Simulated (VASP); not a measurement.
# SbC (Pm-3m) in VASP: single point with PBE

Aim: the single point of SbC with PBE.

Program: VASP 6.6.1. These are calculated values, not measurements. Logs are shortened: lines on timing, memory, paths and dates and some standing lists are left out, and cuts for length are marked.

### 1 The cell of the first run

It takes space group Pm-3m (No. 221, cubic). Conventional cell: a = 3.115 Å, b = 3.115 Å, c = 3.115 Å, α = 90.00°, β = 90.00°, γ = 90.00°. Within 3.6 Å of Sb (site symmetry m-3m) lie 8 C at 2.70 Å and 6 Sb at 3.11 Å. Within 3.6 Å of C (site symmetry m-3m) lie 8 Sb at 2.70 Å and 6 C at 3.11 Å.

The cell was generated, and may not be a known phase.

### 2 Single point, PBE

INCAR

```
PREC     = Accurate       # precision mode
ENCUT    = 600            # plane-wave cutoff, eV
EDIFF    = 1E-6           # SCF threshold, eV
ISMEAR   = 0              # smearing method
SIGMA    = 0.1            # smearing width, eV
LREAL    = False          # projectors in reciprocal space
LASPH    = True           # aspherical terms in the spheres
NELM     = 120            # most SCF steps
ALGO     = Normal         # electronic algorithm
ISIF     = 2              # what is computed and relaxed
LWAVE    = False          # write WAVECAR
LCHARG   = False          # write CHGCAR
GGA      = PE             # functional
NBANDS   = 12             # bands
GGA_COMPAT= False
```

KPOINTS

```
regular mesh
0
Gamma
  18 18 18
```

POSCAR

```
SbC
1.0
    3.1146848555      0.0000000000      0.0000000000
    0.0000000000      3.1146848555      0.0000000000
    0.0000000000      0.0000000000      3.1146848555
Sb C
1 1
Direct
    0.0000000000      0.0000000000      0.0000000000
    0.5000000000      0.5000000000      0.5000000000
```

Potentials or basis: VASP PAW PBE potentials, release 64 (Sb, C).

Run with:

```bash
$ cat potpaw_PBE.64/Sb/POTCAR potpaw_PBE.64/C/POTCAR > POTCAR
$ mpirun -np 1 vasp_std > vasp.out
```

OUTCAR:

```text
PREC = Accurate
   ENCUT = 600
   EDIFF = 1E-6
   ISMEAR = 0
   LREAL = False
   LASPH = True
   NELM = 120
   ISIF = 2
   GGA = PE

 ion  position               nearest neighbor table
   1  0.000  0.000  0.000-   2 2.70   2 2.70   2 2.70   2 2.70   2 2.70   2 2.70   2 2.70   2 2.70

   2  0.500  0.500  0.500-   1 2.70   1 2.70   1 2.70   1 2.70   1 2.70   1 2.70   1 2.70   1 2.70

  LATTYP: Found a simple cubic cell.
 ALAT       =     3.1146848555

  Lattice vectors:

 A1 = (   3.1146848555,   0.0000000000,   0.0000000000)
 A2 = (   0.0000000000,   3.1146848555,   0.0000000000)
 A3 = (   0.0000000000,   0.0000000000,   3.1146848555)

Analysis of symmetry for initial positions (statically):
=====================================================================
 Subroutine PRICEL returns:
 Original cell was already a primitive cell.

 Routine SETGRP: Setting up the symmetry group for a
 simple cubic supercell.

 Subroutine GETGRP returns: Found 48 space group operations
 (whereof 48 operations were pure point group operations)
 out of a pool of 48 trial point group operations.

The static configuration has the point symmetry O_h .

Analysis of symmetry for dynamics (positions and initial velocities):
=====================================================================
 Subroutine PRICEL returns:
 Original cell was already a primitive cell.

 Routine SETGRP: Setting up the symmetry group for a
 simple cubic supercell.

 Subroutine GETGRP returns: Found 48 space group operations
 (whereof 48 operations were pure point group operations)
 out of a pool of 48 trial point group operations.

The dynamic configuration has the point symmetry O_h .

 Subroutine INISYM returns: Found 48 space group operations
 (whereof 48 operations are pure point group operations),
 and found     1 'primitive' translations

----------------------------------------------------------------------------------------

                                     Primitive cell

  volume of cell :      30.2164

  direct lattice vectors                    reciprocal lattice vectors
     3.114684856  0.000000000  0.000000000     0.321059769  0.000000000  0.000000000
     0.000000000  3.114684856  0.000000000     0.000000000  0.321059769  0.000000000
     0.000000000  0.000000000  3.114684856     0.000000000  0.000000000  0.321059769

  length of vectors
     3.114684856  3.114684856  3.114684856     0.321059769  0.321059769  0.321059769

  position of ions in fractional coordinates (direct lattice)
     0.000000000  0.000000000  0.000000000
[... 90 lines left out ...]
   NUPDOWN=      -1.0000    fix difference up-down
   EMIN   =  10.00;   EMAX   =-10.00  energy-range for DOS
   EFERMI =   0.00;   METHOD = LEGACY
   ISMEAR =     0;   SIGMA  =   0.10  broadening in eV -4-tet -1-fermi 0-gaus
   EFERMI_NEDOS =   21; number of points for ismear=-14 and -15
   IALGO  =     38    algorithm
   IMIX   =      4    mixing-type and parameters
     AMIX     =   0.40;   BMIX     =  1.00
     AMIX_MAG =   1.60;   BMIX_MAG =  1.00
  volume/ion in A,a.u.               =      15.11       101.96
  Fermi-wavevector in a.u.,A,eV,Ry     =   1.093306  2.066048 16.263276  1.195317
  Thomas-Fermi vector in A             =   2.229588
   LORBIT       =      0    0 simple, 1 ext, 2 COOP (PROOUT), +10 PAW based schemes
   GGA     = PE    functional components
   LHFCALC =     F    Hartree Fock is set to
   AEXX    =    0.0000 exact exchange contribution
   IVDW    =     0    specifies the selected vdW correction
   LEPSILON=     F    determine dielectric tensor
   LRPA    =     F    only Hartree local field effects (RPA)
 non-spin polarized calculation
 Gauss-broadening in eV      SIGMA  =   0.10
  energy-cutoff  :      600.00
  volume of cell :       30.22
 maximum number of plane-waves:      1024
 NGX is ok and might be reduce to    28

 number of electron       9.0000000 magnetization

 Free energy of the ion-electron system (eV)
  ---------------------------------------------------
  ext. energy  EPLUGINS =         0.00000000
  ---------------------------------------------------
  free energy    TOTEN  =        -8.94485220 eV

  energy without entropy =       -8.94013109  energy(sigma->0) =       -8.94249165

 E-fermi :   9.5395     XC(G=0): -11.3933

 val. band max:        9.5311976314   @ k =   0.3889   0.3333   0.3333
 cond. band min:       9.5429921726   @ k =   0.2778   0.2778   0.2222
 fundamental gap:      0.0117945412
 Fermi energy:         9.5394564928

 k-point     1 :       0.0000    0.0000    0.0000
  band No.  band energies     occupation
      1      -5.5147      2.00000
      2       5.4896      2.00000
      3       7.9636      2.00000
      4       7.9636      2.00000
      5       7.9636      2.00000
      6      15.1123      0.00000
      7      15.1123      0.00000
      8      17.2171      0.00000
      9      17.2171      0.00000
     10      17.2171      0.00000
     11      25.7799      0.00000
     12      25.7799      0.00000
[... 331 lines left out ...]
 k-point    24 :       0.3333    0.1111    0.0000
  band No.  band energies     occupation
      1      -3.6674      2.00000
      2       1.0336      2.00000
      3       7.3438      2.00000
      4       9.3770      1.97841
      5      10.6607      0.00000
      6      11.9630      0.00000
      7      14.6913      0.00000
      8      14.9152      0.00000
      9      17.6336      0.00000
     10      21.1257      0.00000
     11      22.4179      0.00000
     12      23.6814      0.00000

 [... further k-points ...]

------------------------ aborting loop because EDIFF is reached ----------------------------------------

  FORCE on cell =-STRESS in cart. coord.  units (eV):
  Direction    XX          YY          ZZ          XY          YZ          ZX
  --------------------------------------------------------------------------------------
  -------------------------------------------------------------------------------------
  Total       -0.0894573     -0.0894573     -0.0894573      0.0000000      0.0000000      0.0000000
  in kB       -4.7433359     -4.7433359     -4.7433359      0.0000000      0.0000000      0.0000000
  external PRESSURE =      -4.7433359 kB  Pullay stress =       0.0000000 kB

 VOLUME and BASIS-vectors are now :
 -----------------------------------------------------------------------------
  energy-cutoff  :      600.00
  volume of cell :       30.22
      direct lattice vectors                 reciprocal lattice vectors
     3.114684856  0.000000000  0.000000000     0.321059769  0.000000000  0.000000000
     0.000000000  3.114684856  0.000000000     0.000000000  0.321059769  0.000000000
     0.000000000  0.000000000  3.114684856     0.000000000  0.000000000  0.321059769

 POSITION                                       TOTAL-FORCE (eV/Angst)
 -----------------------------------------------------------------------------------
      0.00000      0.00000      0.00000         0.000000      0.000000      0.000000
      1.55734      1.55734      1.55734         0.000000      0.000000      0.000000
 -----------------------------------------------------------------------------------
    total drift:                                0.000000      0.000000      0.000000

  FREE ENERGIE OF THE ION-ELECTRON SYSTEM (eV)
  ---------------------------------------------------
  free  energy   TOTEN  =        -8.9448522017 eV

  energy  without entropy=       -8.9401310907  energy(sigma->0) =       -8.94249165
```

Wall time 82 s (1 thread of Intel Xeon 8481C, shared host); peak memory 0.24 GiB.

What came out:

```yaml
Free_energy: -8.9449 eV
Pressure: -0.5 GPa
Band_gap_on_the_k_mesh: zero (an odd number of electrons rules out a gap without spin polarisation)
```

Caveat: spin-orbit coupling is left out, which moves the levels of the heavy elements; an odd number of electrons without spin polarisation forces a metal; a magnetic or distorted state may lie lower.
